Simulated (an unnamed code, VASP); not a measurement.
SnO in VASP and in the unnamed code

File INCAR:

```
SYSTEM = SnO
PREC = Accurate
ENCUT = 520
EDIFF = 1E-7
ISMEAR = 0
SIGMA = 0.15
LREAL = .False.
LASPH = .True.
NELM = 60
ALGO = Fast
ISIF = 2
LWAVE = .False.
LCHARG = .False.
GGA = PS
NBANDS = 50
```

File KPOINTS:

```
regular mesh
0
Gamma
  10 10 4
  0 0 0
```

POSCAR

```
SnO
1.0
    2.6904553516     -2.6904757566      0.0000000000
    2.6904553516      2.6904757566      0.0000000000
    0.0000000000      0.0000000000      9.4948200140
Sn O
4 4
Direct
    0.9991897041      0.0008102959      0.9998622097
    0.0008102959      0.9991897041      0.4998622097
    0.5008102959      0.4991897041      0.2571377902
    0.4991897041      0.5008102959      0.7571377902
    0.0100717392      0.4899282608      0.3785000000
    1.0085123345      0.4914876655      0.8785000000
    0.5100717392      0.9899282608      0.3785000000
    0.5085123345     -0.0085123345      0.8785000000
```

Input for the unnamed code:

```yaml
crystal:
  lattice:
    - [2.6904553516, -2.6904757566, 0.0]
    - [2.6904553516, 2.6904757566, 0.0]
    - [0.0, 0.0, 9.494820014]
  atoms:
    - { symbol: Sn, position: [0.9991897041, 0.0008102959, 0.9998622097] }
    - { symbol: Sn, position: [0.0008102959, 0.9991897041, 0.4998622097] }
    - { symbol: Sn, position: [0.5008102959, 0.4991897041, 0.2571377902] }
    - { symbol: Sn, position: [0.4991897041, 0.5008102959, 0.7571377902] }
    - { symbol: O, position: [0.0100717392, 0.4899282608, 0.3785] }
    - { symbol: O, position: [1.0085123345, 0.4914876655, 0.8785] }
    - { symbol: O, position: [0.5100717392, 0.9899282608, 0.3785] }
    - { symbol: O, position: [0.5085123345, -0.0085123345, 0.8785] }
basis:
  ecutwfc: 420
kpoints:
  mp_grid: { grid: [10, 10, 4] }
hamiltonian:
  xc: pbesol
scf:
  occupations: { method: gaussian, width: 0.15 }
output:
  forces: true
  stress: true
  eigenvalues: true
```

Change from the starting cell: all O atoms moved -0.050 Å, as atom 5 along Cartesian [0 1 0].

Alike in both runs: task single point; functional PBEsol; k mesh 10 × 10 × 4; occupations gaussian, width 0.15 eV; no spin polarisation.

|  | VASP | unnamed code |
| --- | --- | --- |
| version | VASP 6.6.1 | unnamed code |
| potentials or method | VASP PAW PBE potentials, release 64 (Sn_d, O) | scalar-relativistic, plane waves, PAW |
| plane-wave cutoff (eV) | 520 | 420 |
| valence electrons in the cell | 80 | 80 |

The unnamed code gave:

```
gap on the k mesh at the Fermi level (eV) : none
pressure (GPa)                            : 0.1
rms of the force components (eV/Å)        : 0.105
```

Which values does VASP return?

gap on the k mesh at the Fermi level (eV): none; pressure (GPa): 0.4; rms of the force components (eV/Å): 0.117.

VASP's potentials were made for PBE, not for PBEsol. Atom by atom the forces differ by 0.035 eV/Å (rms over components). A gap of «none» marks a metal or a gap that the smearing closes. The functional is the same, so the differences come from potentials, cutoffs and numerics.

Cost of the runs:

|  | VASP | unnamed code |
| --- | --- | --- |
| wall time | not given | 54 s |
| run on | 1 core | 2 threads |
| processor | virtual AMD Turin | AMD EPYC (Zen 3) |
| launch command | `mpirun -np 1 vasp_std > vasp.out` | `dft run input.yaml --threads 2 --pin off --max-ram 5120MiB --backend cpu --events-out ev --progress --plain --runs-dir out` |

Each time is that of a single run on a host shared with other jobs, which can slow it. A time includes anything else that the run computed. The unnamed code was a development build. These times show the scale of the cost.
